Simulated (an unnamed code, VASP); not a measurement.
## One calculation of C, two programs

Contents of INCAR:

```
SYSTEM = C
PREC     = Accurate       ! precision mode
ENCUT    = 600            ! plane-wave cutoff, eV
EDIFF    = 1E-6           ! SCF threshold, eV
ISMEAR   = 0              ! smearing method
SIGMA    = 0.1            ! smearing width, eV
LREAL    = .False.        ! projectors in reciprocal space
LASPH    = .True.         ! aspherical terms in the spheres
NELM     = 60             ! most SCF steps
ALGO     = Normal         ! electronic algorithm
ISIF     = 3              ! what is computed and relaxed
LWAVE    = .False.        ! write WAVECAR
LCHARG   = .False.        ! write CHGCAR
GGA      = PE             ! functional
IBRION   = 2              ! ionic algorithm
NSW      = 90             ! ionic steps
EDIFFG   = -0.04          ! ionic threshold
```

Contents of KPOINTS:

```
Automatic mesh
0
Gamma
  6 6 6
  0 0 0
```

The input POSCAR:

```
C
1.0
    3.8841738427      0.0000000000      0.0000000000
   -1.9420869214      3.3637932205      0.0000000000
    0.0000000000      0.0000000000      3.1968465285
C
3
Direct
    0.0000000000      0.1250000000      0.3333333333
    0.1250000000      0.0000000000      0.6666666667
    0.8750000000      0.8750000000      0.0000000000
```

Input for the unnamed code:

```yaml
crystal:
  lattice:
    - [3.8841738427, 0.0, 0.0]
    - [-1.9420869214, 3.3637932205, 0.0]
    - [0.0, 0.0, 3.1968465285]
  atoms:
    - { symbol: C, position: [0.0, 0.125, 0.3333333333] }
    - { symbol: C, position: [0.125, 0.0, 0.6666666667] }
    - { symbol: C, position: [0.875, 0.875, 0.0] }
basis:
  ecutwfc: 420
kpoints:
  mp_grid: { grid: [6, 6, 6] }
hamiltonian:
  xc: pbe
scf:
  occupations: { method: gaussian, width: 0.1 }
  lower_state_search: "off"
output:
  forces: true
  stress: true
  eigenvalues: true
relax:
  adjacent_minimum: "off"
  f_tol: 0.04
  max_steps: 70
  cell: { stress_tol: 0.4 }
```

Alike in both runs: task relaxation of cell and atoms; functional PBE; k mesh 6 × 6 × 6; occupations gaussian, width 0.1 eV; no spin polarisation.

```csv
,VASP,unnamed code
version,VASP 6.6.1,unnamed code
potentials or method,"VASP PAW PBE potentials, release 64 (C)","scalar-relativistic, plane waves, PAW"
plane-wave cutoff (eV),600,420
valence electrons in the cell,12,12
```

```tsv
	VASP	unnamed code	unnamed code less VASP
relaxed volume (Å³/atom)	21.30	18.61	-2.692
relaxed length of the cell vector where the two differ most in proportion (Å)	4.383	4.095	-0.2875
```

Noted on VASP's run: the volume moved by over 15 %.
